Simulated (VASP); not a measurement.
# BaTe (P6_3/mmc) in VASP: further runs

Runs on BaTe. Level: PBE. Tasks: single point, relaxation of cell and atoms.

Program: VASP 6.6.1. These are calculated values, not measurements. Logs are shortened: lines on timing, memory, paths and dates and some standing lists are left out, and cuts for length are marked.

### Step 1. The cell of the first run

It takes space group P6_3/mmc (No. 194, hexagonal). Conventional cell: a = 4.944 Å, b = 4.944 Å, c = 24.957 Å, α = 90.00°, β = 90.00°, γ = 120.00°. Within 4.7 Å of Ba (site symmetry -6m2) lie 6 Te at 3.56 Å. Within 4.6 Å of Ba (site symmetry 3m) lie 6 Te at 3.52 Å. Within 4.6 Å of Te (site symmetry 3m) lie 6 Ba at 3.52 to 3.56 Å and 1 Te at 4.24 Å. Within 4.6 Å of Te (site symmetry -3m) lie 6 Ba at 3.52 Å.

### Step 2. Single point, PBE

INCAR

```
ALGO = Normal
EDIFF = 1E-7
ENCUT = 520
GGA = PE
ISIF = 2
ISMEAR = 0
KPAR = 2
LASPH = True
LCHARG = True
LREAL = False
LVHAR = True
LWAVE = False
NBANDS = 60
NELM = 100
PREC = Accurate
SIGMA = 0.02
```

KPOINTS

```
k-points
0
Gamma
  6 6 2
```

POSCAR

```
BaTe
1.0
    4.9444007355      0.0000000000      0.0000000000
   -2.4722003678      4.2819766435      0.0000000000
    0.0000000000      0.0000000000     24.9570841192
Ba Te
6 6
Direct
    0.0000000000      0.0000000000      0.0000000000
    0.3333333333      0.6666666667      0.1675161060
    0.6666666667      0.3333333333      0.3324838940
    0.0000000000      0.0000000000      0.5000000000
    0.6666666667      0.3333333333      0.6675161060
    0.3333333333      0.6666666667      0.8324838940
    0.6666666667      0.3333333333      0.0849630250
    0.0000000000      0.0000000000      0.2500000000
    0.3333333333      0.6666666667      0.4150369750
    0.3333333333      0.6666666667      0.5849630250
    0.0000000000      0.0000000000      0.7500000000
    0.6666666667      0.3333333333      0.9150369750
```

Potentials or basis: VASP PAW PBE potentials, release 64 (Ba_sv, Te).

Run with:

```bash
$ cat potpaw_PBE.64/Ba_sv/POTCAR potpaw_PBE.64/Te/POTCAR > POTCAR
$ mpirun -np 2 vasp_std > vasp.out
```

OUTCAR:

```text
EDIFF = 1E-7
   ENCUT = 520
   GGA = PE
   ISIF = 2
   ISMEAR = 0
   LASPH = True
   LREAL = False
   NELM = 100
   PREC = Accurate

 ion  position               nearest neighbor table
   1  0.000  0.000  0.000-   7 3.56  12 3.56   7 3.56  12 3.56   7 3.56  12 3.56
   2  0.333  0.667  0.168-   8 3.52   8 3.52   8 3.52   7 3.52   7 3.52   7 3.52
   3  0.667  0.333  0.332-   8 3.52   8 3.52   8 3.52   9 3.52   9 3.52   9 3.52
   4  0.000  0.000  0.500-   9 3.56  10 3.56   9 3.56  10 3.56   9 3.56  10 3.56
   5  0.667  0.333  0.668-  11 3.52  11 3.52  11 3.52  10 3.52  10 3.52  10 3.52
   6  0.333  0.667  0.832-  11 3.52  11 3.52  11 3.52  12 3.52  12 3.52  12 3.52
   7  0.667  0.333  0.085-   2 3.52   2 3.52   2 3.52   1 3.56   1 3.56   1 3.56
   8  0.000  0.000  0.250-   2 3.52   3 3.52   3 3.52   2 3.52   3 3.52   2 3.52
   9  0.333  0.667  0.415-   3 3.52   3 3.52   3 3.52   4 3.56   4 3.56   4 3.56
  10  0.333  0.667  0.585-   5 3.52   5 3.52   5 3.52   4 3.56   4 3.56   4 3.56
  11  0.000  0.000  0.750-   5 3.52   6 3.52   5 3.52   6 3.52   5 3.52   6 3.52
  12  0.667  0.333  0.915-   6 3.52   6 3.52   6 3.52   1 3.56   1 3.56   1 3.56

  LATTYP: Found a hexagonal cell.
 ALAT       =     4.9444007355
 C/A-ratio  =     5.0475447793

  Lattice vectors:

 A1 = (   4.9444007355,   0.0000000000,   0.0000000000)
 A2 = (  -2.4722003678,   4.2819766435,   0.0000000000)
 A3 = (   0.0000000000,   0.0000000000,  24.9570841192)

Analysis of symmetry for initial positions (statically):
=====================================================================
 Subroutine PRICEL returns:
 Original cell was already a primitive cell.

 Routine SETGRP: Setting up the symmetry group for a
 hexagonal supercell.

 Subroutine GETGRP returns: Found 24 space group operations
 (whereof 12 operations were pure point group operations)
 out of a pool of 24 trial point group operations.

The static configuration has the point symmetry D_3h.
 The point group associated with its full space group is D_6h.

Analysis of symmetry for dynamics (positions and initial velocities):
=====================================================================
 Subroutine PRICEL returns:
 Original cell was already a primitive cell.

 Routine SETGRP: Setting up the symmetry group for a
 hexagonal supercell.

 Subroutine GETGRP returns: Found 24 space group operations
 (whereof 12 operations were pure point group operations)
 out of a pool of 24 trial point group operations.

The dynamic configuration has the point symmetry D_3h.
 The point group associated with its full space group is D_6h.

 Subroutine INISYM returns: Found 24 space group operations
 (whereof 12 operations are pure point group operations),
 and found     1 'primitive' translations

----------------------------------------------------------------------------------------

                                     Primitive cell

  volume of cell :     528.3866

  direct lattice vectors                    reciprocal lattice vectors
     4.944400736  0.000000000  0.000000000     0.202248979  0.116768502  0.000000000
    -2.472200368  4.281976644  0.000000000     0.000000000  0.233537005  0.000000000
     0.000000000  0.000000000 24.957084119     0.000000000  0.000000000  0.040068783

  length of vectors
     4.944400736  4.944400736 24.957084119     0.233537005  0.233537005  0.040068783

  position of ions in fractional coordinates (direct lattice)
     0.000000000  0.000000000  0.000000000
     0.333333333  0.666666667  0.167516106
     0.666666667  0.333333333  0.332483894
     0.000000000  0.000000000  0.500000000
     0.666666667  0.333333333  0.667516106
     0.333333333  0.666666667  0.832483894
     0.666666667  0.333333333  0.084963025
     0.000000000  0.000000000  0.250000000
     0.333333333  0.666666667  0.415036975
     0.333333333  0.666666667  0.584963025
     0.000000000  0.000000000  0.750000000
     0.666666667  0.333333333  0.915036975

  ion indices of the primitive-cell ions
   primitive index   ion index
                 1           1
                 2           2
                 3           3
                 4           4
                 5           5
                 6           6
                 7           7
                 8           8
                 9           9
                10          10
                11          11
                12          12

----------------------------------------------------------------------------------------

 KPOINTS: k-points

Automatic generation of k-mesh.
 Grid dimensions read from file:
 generate k-points for:    6    6    2

 Generating k-lattice:

  Cartesian coordinates                     Fractional coordinates (reciprocal lattice)
     0.033708163  0.019461417  0.000000000     0.166666667 -0.000000000  0.000000000
     0.000000000  0.038922834  0.000000000     0.000000000  0.166666667  0.000000000
     0.000000000  0.000000000  0.020034392     0.000000000  0.000000000  0.500000000

  Length of vectors
     0.038922834  0.038922834  0.020034392

  Shift w.r.t. Gamma in fractional coordinates (k-lattice)
     0.000000000  0.000000000  0.000000000

 Subroutine IBZKPT returns following result:
 ===========================================

 Found     14 irreducible k-points:

 Following reciprocal coordinates:
            Coordinates               Weight
  0.000000  0.000000  0.000000      1.000000
  0.166667  0.000000  0.000000      6.000000
  0.333333 -0.000000  0.000000      6.000000
  0.500000 -0.000000  0.000000      3.000000
  0.166667  0.166667  0.000000      6.000000
  0.333333  0.166667  0.000000     12.000000
  0.333333  0.333333  0.000000      2.000000
  0.000000  0.000000  0.500000      1.000000
  0.166667  0.000000  0.500000      6.000000
  0.333333 -0.000000  0.500000      6.000000
  0.500000 -0.000000  0.500000      3.000000
  0.166667  0.166667  0.500000      6.000000
  0.333333  0.166667  0.500000     12.000000
  0.333333  0.333333  0.500000      2.000000
   k-points           NKPTS =     14   k-points in BZ     NKDIM =     14   number of bands    NBANDS=     60
   number of dos      NEDOS =    301   number of ions     NIONS =     12
   total plane-waves  NPLWV = 307200
   dimension x,y,z NGX =    40 NGY =   40 NGZ =  192
   dimension x,y,z NGXF=    80 NGYF=   80 NGZF=  384
   ions per type =               6   6
   NGX,Y,Z   is equivalent  to a cutoff of  13.45, 13.45, 12.79 a.u.
   NGXF,Y,Z  is equivalent  to a cutoff of  26.90, 26.90, 25.58 a.u.
 SYSTEM =  unknown system
   PREC   = accura    normal or accurate (medium, high low for compatibility)
   ISTART =      0    job   : 0-new  1-cont  2-samecut
   ICHARG =      2    charge: 1-file 2-atom 10-const
   ISPIN  =      1    spin polarized calculation?
   LNONCOLLINEAR =      F non collinear calculations
   LSORBIT =      F    spin-orbit coupling
   LASPH  =      T    aspherical Exc in radial PAW
   ENCUT  =  520.0 eV  38.22 Ry    6.18 a.u.   9.19  9.19 46.40*2*pi/ulx,y,z
   NELM   =    100;   NELMIN=  2; NELMDL= -5     # of ELM steps
   EDIFF  = 0.1E-06   stopping-criterion for ELM
   LREAL  =      F    real-space projection
   EDIFFG = 0.1E-05   stopping-criterion for IOM
   NSW    =      0    number of steps for IOM
   IBRION =     -1    ionic relax: 0-MD 1-quasi-New 2-CG
   NFREE  =      0    steps in history (QN), initial steepest desc. (CG)
   ISIF   =      2    stress and relaxation
   ISYM   =      2    0-nonsym 1-usesym 2-fastsym
   POTIM  = 0.5000    time-step for ionic-motion
   TEBEG  =    0.0;   TEEND  =   0.0 temperature during run
   PSTRESS=    0.0 pullay stress
   NELECT =      96.0000    total number of electrons
   NUPDOWN=      -1.0000    fix difference up-down
   EMIN   =  10.00;   EMAX   =-10.00  energy-range for DOS
   EFERMI =   0.00;   METHOD = LEGACY
   ISMEAR =     0;   SIGMA  =   0.02  broadening in eV -4-tet -1-fermi 0-gaus
   EFERMI_NEDOS =   21; number of points for ismear=-14 and -15
   IALGO  =     38    algorithm
   IMIX   =      4    mixing-type and parameters
     AMIX     =   0.40;   BMIX     =  1.00
     AMIX_MAG =   1.60;   BMIX_MAG =  1.00
  volume/ion in A,a.u.               =      44.03       297.14
  Fermi-wavevector in a.u.,A,eV,Ry     =   0.927217  1.752186 11.697351  0.859731
  Thomas-Fermi vector in A             =   2.053263
   LORBIT       =      0    0 simple, 1 ext, 2 COOP (PROOUT), +10 PAW based schemes
   GGA     = PE    functional components
   LHFCALC =     F    Hartree Fock is set to
   AEXX    =    0.0000 exact exchange contribution
   IVDW    =     0    specifies the selected vdW correction
   LEPSILON=     F    determine dielectric tensor
   LRPA    =     F    only Hartree local field effects (RPA)
 non-spin polarized calculation
 Gauss-broadening in eV      SIGMA  =   0.02
  energy-cutoff  :      520.00
  volume of cell :      528.39
 maximum number of plane-waves:     14260
 NGX is ok and might be reduce to    40

 number of electron      96.0000000 magnetization

 Free energy of the ion-electron system (eV)
  ---------------------------------------------------
  ext. energy  EPLUGINS =         0.00000000
  ---------------------------------------------------
  free energy    TOTEN  =       -51.49291758 eV

  energy without entropy =      -51.49291758  energy(sigma->0) =      -51.49291758

 E-fermi :   2.3781     XC(G=0):  -8.1295

 val. band max:        2.2750022846   @ k =   0.0000   0.0000   0.0000
 cond. band min:       3.7549674811   @ k =   0.5000  -0.0000   0.0000
 fundamental gap:      1.4799651966
 Fermi energy:         2.3780658032

 k-point     1 :       0.0000    0.0000    0.0000
  band No.  band energies     occupation
      1     -25.1211      2.00000
      2     -25.1211      2.00000
      3     -24.8972      2.00000
      4     -24.8971      2.00000
      5     -24.8916      2.00000
      6     -24.8916      2.00000
[... 52 lines left out ...]
     59       5.6544      0.00000
     60       5.6566      0.00000

 k-point     2 :       0.1667    0.0000    0.0000
  band No.  band energies     occupation
      1     -25.1190      2.00000
      2     -25.1190      2.00000
      3     -24.8947      2.00000
      4     -24.8947      2.00000
      5     -24.8898      2.00000
      6     -24.8898      2.00000
[... 52 lines left out ...]
     59       5.7625      0.00000
     60       5.7919      0.00000

 k-point     3 :       0.3333   -0.0000    0.0000
  band No.  band energies     occupation
      1     -25.1149      2.00000
      2     -25.1149      2.00000
      3     -24.8896      2.00000
      4     -24.8895      2.00000
      5     -24.8864      2.00000
      6     -24.8864      2.00000
[... 682 lines left out ...]
     59       6.6719      0.00000
     60       6.6720      0.00000

 k-point    14 :       0.3333    0.3333    0.5000
  band No.  band energies     occupation
      1     -25.1118      2.00000
      2     -25.1118      2.00000
      3     -24.8847      2.00000
      4     -24.8847      2.00000
      5     -24.8847      2.00000
      6     -24.8847      2.00000
[... 52 lines left out ...]
     59       6.4900      0.00000
     60       6.4900      0.00000

------------------------ aborting loop because EDIFF is reached ----------------------------------------

  FORCE on cell =-STRESS in cart. coord.  units (eV):
  Direction    XX          YY          ZZ          XY          YZ          ZX
  --------------------------------------------------------------------------------------
  -------------------------------------------------------------------------------------
  Total        1.0056921      1.0056921      1.0125705     -0.0000000     -0.0000000     -0.0000000
  in kB        3.0494660      3.0494660      3.0703230     -0.0000000     -0.0000000     -0.0000000
  external PRESSURE =       3.0564184 kB  Pullay stress =       0.0000000 kB

 VOLUME and BASIS-vectors are now :
 -----------------------------------------------------------------------------
  energy-cutoff  :      520.00
  volume of cell :      528.39
      direct lattice vectors                 reciprocal lattice vectors
     4.944400736  0.000000000  0.000000000     0.202248979  0.116768502  0.000000000
    -2.472200368  4.281976644  0.000000000     0.000000000  0.233537005  0.000000000
     0.000000000  0.000000000 24.957084119     0.000000000  0.000000000  0.040068783

 POSITION                                       TOTAL-FORCE (eV/Angst)
 -----------------------------------------------------------------------------------
      0.00000      0.00000      0.00000         0.000000     -0.000000     -0.000000
     -0.00000      2.85465      4.18071        -0.000000      0.000000     -0.001210
      2.47220      1.42733      8.29783         0.000000     -0.000000      0.001210
      0.00000      0.00000     12.47854         0.000000     -0.000000     -0.000000
      2.47220      1.42733     16.65926         0.000000     -0.000000     -0.001210
     -0.00000      2.85465     20.77637        -0.000000      0.000000      0.001210
      2.47220      1.42733      2.12043         0.000000     -0.000000     -0.001003
      0.00000      0.00000      6.23927         0.000000     -0.000000     -0.000000
     -0.00000      2.85465     10.35811        -0.000000      0.000000      0.001003
     -0.00000      2.85465     14.59897        -0.000000      0.000000     -0.001003
      0.00000      0.00000     18.71781         0.000000     -0.000000     -0.000000
      2.47220      1.42733     22.83665         0.000000     -0.000000      0.001003
 -----------------------------------------------------------------------------------
    total drift:                                0.000000     -0.000000      0.000000

  FREE ENERGIE OF THE ION-ELECTRON SYSTEM (eV)
  ---------------------------------------------------
  free  energy   TOTEN  =       -51.4929175755 eV

  energy  without entropy=      -51.4929175755  energy(sigma->0) =      -51.49291758
```

It took 10 min on 2 MPI ranks of Intel Xeon Platinum 8259CL at 2.50GHz (Skylake/Cascade Lake), shared host; peak memory 0.82 GiB.

Results:

| Property | Result |
| --- | --- |
| Free energy | -51.4929 eV |
| Pressure | 0.3 GPa |
| Band gap on the k mesh | 1.48 eV (least direct gap 1.84 eV) |

Caveat: spin-orbit coupling is left out, which moves the levels of the heavy elements. A k mesh can miss the band edges.

### Step 3. Relaxation of cell and atoms, PBE

INCAR

```
ALGO = Normal
EDIFF = 1E-7
EDIFFG = -0.01
ENCUT = 600
GGA = PE
IBRION = 2
ISIF = 3
ISMEAR = 0
KPAR = 2
LASPH = True
LCHARG = False
LREAL = False
LWAVE = False
NELM = 100
NSW = 65
PREC = Accurate
SIGMA = 0.02
```

KPOINTS

```
k-points
0
Gamma
  6 6 3
```

POSCAR

```
BaTe
1.0
    4.9950662288      0.0000000000      0.0000000000
   -2.4975331144      4.3258542477      0.0000000000
    0.0000000000      0.0000000000     16.3137550039
Ba Te
4 4
Direct
    0.0000000000      0.0000000000      0.0000000000
    0.3333333333      0.6666666667      0.2500000000
    0.0000000000      0.0000000000      0.5000000000
    0.6666666667      0.3333333333      0.7500000000
    0.6666666667      0.3333333333      0.1250000000
    0.6666666667      0.3333333333      0.3750000000
    0.3333333333      0.6666666667      0.6250000000
    0.3333333333      0.6666666667      0.8750000000
```

Potentials or basis: VASP PAW PBE potentials, release 64 (Ba_sv, Te).

Run with:

```bash
$ cat potpaw_PBE.64/Ba_sv/POTCAR potpaw_PBE.64/Te/POTCAR > POTCAR
$ mpirun -np 2 vasp_std > vasp.out
```

Run time: 20 min. Hardware: 2 MPI ranks of Intel Xeon Platinum 8259CL at 2.50GHz (Skylake/Cascade Lake), shared host; peak memory 0.66 GiB.

The run converged. Its results:

```
Free energy                           : -34.2476 eV
Relaxed volume                        : 44.46 Å³/atom
Relaxed cell                          : a = 4.940 Å, b = 4.940 Å, c = 16.828 Å, α = 90.00°, β = 90.00°, γ = 120.00°
Space group after relaxing (to 0.1 Å) : P6_3/mmc (No. 194)
Energy gained by relaxing             : 7.2 meV/atom
Ionic steps                           : 8
Pressure after relaxing               : 0.0 GPa
Largest force after relaxing          : 0.008 eV/Å
Band gap on the k mesh                : 1.45 eV (least direct gap 1.82 eV)
```

Forces in eV/Å, atoms in the order of the input:
```
Ba   0.000  0.000  0.000
Ba   0.000  0.000  0.000
Ba   0.000  0.000  0.000
Ba   0.000  0.000  0.000
Te   0.000  0.000 -0.008
Te   0.000  0.000  0.008
Te   0.000  0.000 -0.008
Te   0.000  0.000  0.008
```

The path:
| step | energy change (eV) | largest force (eV/Å) | pressure (GPa) | volume (Å³) |
| --- | --- | --- | --- | --- |
| 1 | 0.0000 | 0.1989 | 0.33 | 352.51 |
| 2 | -0.0394 | 0.1196 | -0.07 | 357.07 |
| 3 | -0.0487 | 0.0585 | -0.38 | 360.89 |
| 4 | -0.0575 | 0.0137 | -0.03 | 356.07 |
| 5 | -0.0575 | 0.0130 | -0.03 | 355.99 |
| 6 | -0.0577 | 0.0125 | 0.00 | 355.68 |
| 7 | -0.0577 | 0.0123 | 0.01 | 355.52 |
| 8 | -0.0577 | 0.0085 | 0.00 | 355.69 |

Final structure:
```
CELL_PARAMETERS angstrom
4.94035 0.00000 0.00000
-2.47017 4.27847 0.00000
0.00000 0.00000 16.82761
ATOMIC_POSITIONS crystal
Ba 0.00000 0.00000 0.00000
Ba 0.33333 0.66667 0.25000
Ba 0.00000 0.00000 0.50000
Ba 0.66667 0.33333 0.75000
Te 0.66667 0.33333 0.12342
Te 0.66667 0.33333 0.37658
Te 0.33333 0.66667 0.62342
Te 0.33333 0.66667 0.87658
```

Levels at points of the mesh, in eV from the valence-band top:
| k point | band 30 | band 31 | band 32 | band 33 | band 34 | band 35 |
| --- | --- | --- | --- | --- | --- | --- |
| (0.00, 0.00, 0.00) | -0.36 | -0.36 | 0.00 | 2.37 | 2.49 | 2.83 |
| (0.50, 0.00, 0.00) | -0.87 | -0.57 | -0.36 | 1.45 | 2.38 | 2.40 |

Caveat: spin-orbit coupling is left out, which moves the levels of the heavy elements. A k mesh can miss the band edges.
